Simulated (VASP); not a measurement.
Set up this calculation in VASP 6.6.1, as the native input.

```
Task                   : single point
Functional             : PBEsol
Potentials or basis    : VASP PAW PBE potentials, release 64 (Al, Cl)
Cutoff                 : 520 eV
k mesh                 : 2 × 4 × 1
Occupations            : gaussian, width 0.05 eV
Spin                   : no spin polarisation
Dipole correction      : no
Further INCAR settings : LREAL = Auto; ALGO = Normal; EDIFF = 1e-06; NBANDS = 46
```

The structure of Al18Cl lies in POSCAR:

```
Al18Cl
1.0
   12.1500000000      0.0000000000      0.0000000000
    0.0000000000      5.7275650000      0.0000000000
    0.0000000000      0.0000000000     15.8637820000
Al Cl
18 1
Direct
    0.0000000000      0.0000000000      0.0630366706
    0.3333333333      0.0000000000      0.0630366706
    0.6666666667      0.0000000000      0.0630366706
    0.0000000000      0.4999999127      0.0630366706
    0.3333333333      0.4999999127      0.0630366706
    0.6666666667      0.4999999127      0.0630366706
    0.1698395885      0.2517162180      0.1567824117
    0.4982180247      0.2504748528      0.1536354950
    0.8333675720      0.2499536889      0.1532147252
    0.1697395885      0.7481697720      0.1564571424
    0.4980622222      0.7489245430      0.1538980427
    0.8333841152      0.7500354863      0.1532354012
    0.0006793416     -0.0000944555      0.2423400044
    0.3343857613     -0.0006529826      0.2383329524
    0.6654330864     -0.0002543838      0.2422475927
    0.0007413169      0.5001228271      0.2424297686
    0.3387552263      0.4988744781      0.2549813153
    0.6644410700      0.4998321276      0.2422937985
    0.3607243621      0.5006141353      0.3894209464
```

The input as run:

INCAR

```
SYSTEM = Al18Cl
PREC = Accurate
ENCUT = 520
EDIFF = 1E-6
ISMEAR = 0
SIGMA = 0.05
LREAL = Auto
LASPH = .True.
NELM = 100
ALGO = Normal
ISIF = 2
LWAVE = .False.
LCHARG = .False.
GGA = PS
NBANDS = 46
```

KPOINTS

```
regular mesh
0
Gamma
  2 4 1
  0 0 0
```

Potentials or basis: VASP PAW PBE potentials, release 64 (Al, Cl).

Run with:

```bash
$ cat potpaw_PBE.64/Al/POTCAR potpaw_PBE.64/Cl/POTCAR > POTCAR
$ mpirun -np 1 vasp_std > vasp.out
```

Results of the run:

```
Largest force          : 0.291 eV/Å
Band gap on the k mesh : zero (an odd number of electrons rules out a gap without spin polarisation)
```

Caveat: there is no dipole correction, which matters where the two faces differ; the PAW data sets were made with another functional, which shifts forces and pressure a little.

Run time: 9.8 min on 1 thread of AMD EPYC 7R13 Processor (Zen 3), with other jobs on the host, peak memory 0.97 GiB.
